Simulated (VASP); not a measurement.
Ga8As7Se (a cell with a defect): single point with LDA

The system is Ga8As7Se (a cell with a defect).

```xyz
16
Lattice="0.0000 5.6034 -5.6034 5.6034 5.6034 0.0000 5.6034 0.0000 -5.6034" Properties=species:S:1:pos:R:3 pbc="T T T"
Ga    2.8036    2.7893   -5.6108
Ga    5.6182    5.6034   -5.6101
Ga    2.8622   -0.0585   -2.8515
Ga    5.6224    2.7871   -2.7948
Ga   -0.0319    2.8416   -2.8493
Ga    2.8046    5.6030   -2.7979
Ga   -0.0430   -0.0518    0.0446
Ga    2.8600    2.8428    0.0475
Se    1.4143    1.3913   -1.4013
As    4.2117    4.1950   -1.4233
As    1.4283    4.1992   -4.2070
As    4.2139    6.9795   -4.2015
As    4.2111    1.4162   -4.2020
As    6.9938    4.1955   -4.2038
As    4.2147    4.1929   -6.9852
As    7.0146    6.9958   -7.0044
```

```json
{"Program": "VASP 6.6.1", "Task": "single point", "Functional": "LDA", "Potentials or basis": "VASP PAW LDA potentials, release 64 (Ga_d, Se, As)", "Cutoff": "520 eV", "k mesh": "3 × 3 × 3", "Occupations": "gaussian, width 0.02 eV", "Spin": "collinear spin", "Starting moments": "[0.0, 0.0, 0.2, 0.0, 0.2, 0.0, 0.2, 0.2, 0.2, 0.0, 0.0, 0.0, 0.0, 0.0, 0.0, 0.0] μB"}
```

The pressure is 2.1 GPa and the largest force is 0.022 eV/Å. The net moment is 0.00 μB per cell and the valence electrons inside the program's atomic spheres are Ga 11.74, 11.71 (each value once); Se 3.87; As 2.87.

Forces in eV/Å, atoms in the order of the input:
```
Ga  -0.001 -0.004 -0.003
Ga   0.005  0.001 -0.004
Ga  -0.011  0.015  0.012
Ga  -0.004  0.002 -0.001
Ga   0.003 -0.006  0.008
Ga  -0.001  0.001  0.003
Ga   0.017  0.008 -0.004
Ga  -0.009 -0.008 -0.009
Se  -0.004  0.003 -0.002
As  -0.001 -0.002 -0.008
As   0.007 -0.003  0.005
As  -0.002 -0.008 -0.002
As  -0.002 -0.004 -0.003
As   0.005  0.001 -0.001
As   0.001  0.001  0.004
As  -0.003  0.002  0.005
```

Levels at points of the mesh, in eV from the Fermi level:
Spin up:
```csv
k point,band 70,band 71,band 72,band 73,band 74,band 75
"(0.00, 0.00, 0.00)",-1.31,-1.31,-1.31,-1.07,-0.49,-0.22
```
Spin down:
```tsv
k point	band 69	band 70	band 71	band 72	band 73	band 74	band 75	band 76
(0.00, 0.00, 0.00)	-2.30	-1.31	-1.31	-1.31	-1.07	-0.49	-0.22	-0.22
```

Wall time 7.3 min on 4 MPI ranks on Intel(R) Xeon(R) Platinum 8488C (Sapphire Rapids), on a shared host, peak memory 0.8 GiB a rank.
